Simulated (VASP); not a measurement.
# Al (Fm-3m) in VASP: single point with PBEsol

Aim: the single point of Al with PBEsol.

All numbers are computed with VASP 6.6.1; they aren't measurements. Logs are shortened: lines on timing, memory, paths and dates and some standing lists are left out, and cuts for length are marked.

## (1) The cell of the first run

The structure is cubic, space group Fm-3m (No. 225). The conventional cell has a = 4.020 Å, b = 4.020 Å, c = 4.020 Å, α = 90.00°, β = 90.00°, γ = 90.00°. Within 3.7 Å of Al (site symmetry m-3m) lie 12 Al at 2.84 Å.

## (2) Single point, PBEsol

Input file INCAR:

```
SYSTEM = Al
PREC = Accurate
ENCUT = 500
EDIFF = 1E-6
ISMEAR = 0
SIGMA = 0.1
LREAL = .False.
LASPH = .True.
NELM = 120
ALGO = Normal
ISIF = 2
LWAVE = .False.
LCHARG = .False.
GGA = PS
NBANDS = 8
GGA_COMPAT = .False.
```

Input file KPOINTS:

```
Automatic mesh
0
Gamma
  8 8 8
  0 0 0
```

Input file POSCAR:

```
Al
1.0
    0.0000000000      2.0100000000      2.0100000000
    2.0100000000      0.0000000000      2.0100000000
    2.0100000000      2.0100000000      0.0000000000
Al
1
Direct
    0.0000000000      0.0000000000      0.0000000000
```

Potentials or basis: VASP PAW PBE potentials, release 64 (Al).

The run is started by

```
$ cat potpaw_PBE.64/Al/POTCAR > POTCAR
$ mpirun -np 1 vasp_std > vasp.out
```

OUTCAR:

```text
SYSTEM = Al
   PREC = Accurate
   ENCUT = 500
   EDIFF = 1E-6
   ISMEAR = 0
   LREAL = .False.
   LASPH = .True.
   NELM = 120
   ISIF = 2
   GGA = PS

 ion  position               nearest neighbor table
   1  0.000  0.000  0.000-

  LATTYP: Found a face centered cubic cell.
 ALAT       =     4.0200000000

  Lattice vectors:

 A1 = (   0.0000000000,   2.0100000000,   2.0100000000)
 A2 = (   2.0100000000,   0.0000000000,   2.0100000000)
 A3 = (   2.0100000000,   2.0100000000,   0.0000000000)

Analysis of symmetry for initial positions (statically):
=====================================================================
 Subroutine PRICEL returns:
 Original cell was already a primitive cell.

 Routine SETGRP: Setting up the symmetry group for a
 face centered cubic supercell.

 Subroutine GETGRP returns: Found 48 space group operations
 (whereof 48 operations were pure point group operations)
 out of a pool of 48 trial point group operations.

The static configuration has the point symmetry O_h .

Analysis of symmetry for dynamics (positions and initial velocities):
=====================================================================
 Subroutine PRICEL returns:
 Original cell was already a primitive cell.

 Routine SETGRP: Setting up the symmetry group for a
 face centered cubic supercell.

 Subroutine GETGRP returns: Found 48 space group operations
 (whereof 48 operations were pure point group operations)
 out of a pool of 48 trial point group operations.

The dynamic configuration has the point symmetry O_h .

 Subroutine INISYM returns: Found 48 space group operations
 (whereof 48 operations are pure point group operations),
 and found     1 'primitive' translations

----------------------------------------------------------------------------------------

                                     Primitive cell

  volume of cell :      16.2412

  direct lattice vectors                    reciprocal lattice vectors
     0.000000000  2.010000000  2.010000000    -0.248756219  0.248756219  0.248756219
     2.010000000  0.000000000  2.010000000     0.248756219 -0.248756219  0.248756219
     2.010000000  2.010000000  0.000000000     0.248756219  0.248756219 -0.248756219

  length of vectors
     2.842569260  2.842569260  2.842569260     0.430858410  0.430858410  0.430858410

  position of ions in fractional coordinates (direct lattice)
     0.000000000  0.000000000  0.000000000

  ion indices of the primitive-cell ions
   primitive index   ion index
                 1           1

[... 78 lines left out ...]
   ISYM   =      2    0-nonsym 1-usesym 2-fastsym
   POTIM  = 0.5000    time-step for ionic-motion
   TEBEG  =    0.0;   TEEND  =   0.0 temperature during run
   PSTRESS=    0.0 pullay stress
   NELECT =       3.0000    total number of electrons
   NUPDOWN=      -1.0000    fix difference up-down
   EMIN   =  10.00;   EMAX   =-10.00  energy-range for DOS
   EFERMI =   0.00;   METHOD = LEGACY
   ISMEAR =     0;   SIGMA  =   0.10  broadening in eV -4-tet -1-fermi 0-gaus
   EFERMI_NEDOS =   21; number of points for ismear=-14 and -15
   IALGO  =     38    algorithm
   IMIX   =      4    mixing-type and parameters
     AMIX     =   0.40;   BMIX     =  1.00
     AMIX_MAG =   1.60;   BMIX_MAG =  1.00
  volume/ion in A,a.u.               =      16.24       109.60
  Fermi-wavevector in a.u.,A,eV,Ry     =   0.932343  1.761873 11.827055  0.869264
  Thomas-Fermi vector in A             =   2.058931
   LORBIT       =      0    0 simple, 1 ext, 2 COOP (PROOUT), +10 PAW based schemes
   GGA     = PS    functional components
   LHFCALC =     F    Hartree Fock is set to
   AEXX    =    0.0000 exact exchange contribution
   IVDW    =     0    specifies the selected vdW correction
   LEPSILON=     F    determine dielectric tensor
   LRPA    =     F    only Hartree local field effects (RPA)
 non-spin polarized calculation
 Gauss-broadening in eV      SIGMA  =   0.10
  energy-cutoff  :      500.00
  volume of cell :       16.24
 maximum number of plane-waves:       428
 NGX is ok and might be reduce to    24

 number of electron       3.0000000 magnetization

 Free energy of the ion-electron system (eV)
  ---------------------------------------------------
  ext. energy  EPLUGINS =         0.00000000
  ---------------------------------------------------
  free energy    TOTEN  =        -4.08727059 eV

  energy without entropy =       -4.08412378  energy(sigma->0) =       -4.08569719

 E-fermi :   8.1685     XC(G=0): -10.3137

 val. band max:        7.7774921436   @ k =  -0.2500   0.3750   0.1250
 cond. band min:       8.2408390288   @ k =  -0.2500   0.5000   0.2500
 fundamental gap:      0.4633468852
 Fermi energy:         8.1684906402

 k-point     1 :       0.0000    0.0000    0.0000
  band No.  band energies     occupation
      1      -3.1230      2.00000
      2      20.7999      0.00000
      3      20.7999      0.00000
      4      20.7999      0.00000
      5      22.4112      0.00000
      6      22.4112      0.00000
      7      22.4112      0.00000
      8      24.7186      0.00000
[... 243 lines left out ...]
 k-point    24 :      -0.3750    0.2500    0.1250
  band No.  band energies     occupation
      1       4.5140      2.00000
      2       4.8214      2.00000
      3      13.1015      0.00000
      4      13.6615      0.00000
      5      21.5534      0.00000
      6      21.9509      0.00000
      7      28.6217      0.00000
      8      28.8998      0.00000

 [... further k-points ...]

------------------------ aborting loop because EDIFF is reached ----------------------------------------

  FORCE on cell =-STRESS in cart. coord.  units (eV):
  Direction    XX          YY          ZZ          XY          YZ          ZX
  --------------------------------------------------------------------------------------
  -------------------------------------------------------------------------------------
  Total       -0.0094350     -0.0094350     -0.0094350      0.0000000     -0.0000000      0.0000000
  in kB       -0.9307490     -0.9307490     -0.9307490      0.0000000     -0.0000000      0.0000000
  external PRESSURE =      -0.9307490 kB  Pullay stress =       0.0000000 kB

 VOLUME and BASIS-vectors are now :
 -----------------------------------------------------------------------------
  energy-cutoff  :      500.00
  volume of cell :       16.24
      direct lattice vectors                 reciprocal lattice vectors
     0.000000000  2.010000000  2.010000000    -0.248756219  0.248756219  0.248756219
     2.010000000  0.000000000  2.010000000     0.248756219 -0.248756219  0.248756219
     2.010000000  2.010000000  0.000000000     0.248756219  0.248756219 -0.248756219

 POSITION                                       TOTAL-FORCE (eV/Angst)
 -----------------------------------------------------------------------------------
      0.00000      0.00000      0.00000         0.000000      0.000000      0.000000
 -----------------------------------------------------------------------------------
    total drift:                               -0.000000     -0.000000      0.000000

  FREE ENERGIE OF THE ION-ELECTRON SYSTEM (eV)
  ---------------------------------------------------
  free  energy   TOTEN  =        -4.0872705931 eV

  energy  without entropy=       -4.0841237830  energy(sigma->0) =       -4.08569719
```

Wall time 2.1 s (1 thread of Intel Xeon 8481C, shared host); peak memory 0.13 GiB.

What came out:

```yaml
Free_energy: -4.0873 eV
Pressure: -0.1 GPa
Band_gap_on_the_k_mesh: zero (an odd number of electrons rules out a gap without spin polarisation)
```

Caveat: the PAW data sets were made with another functional, which shifts forces and pressure a little.

The gap in the log of VASP goes by the Fermi energy; the results here count the filled bands.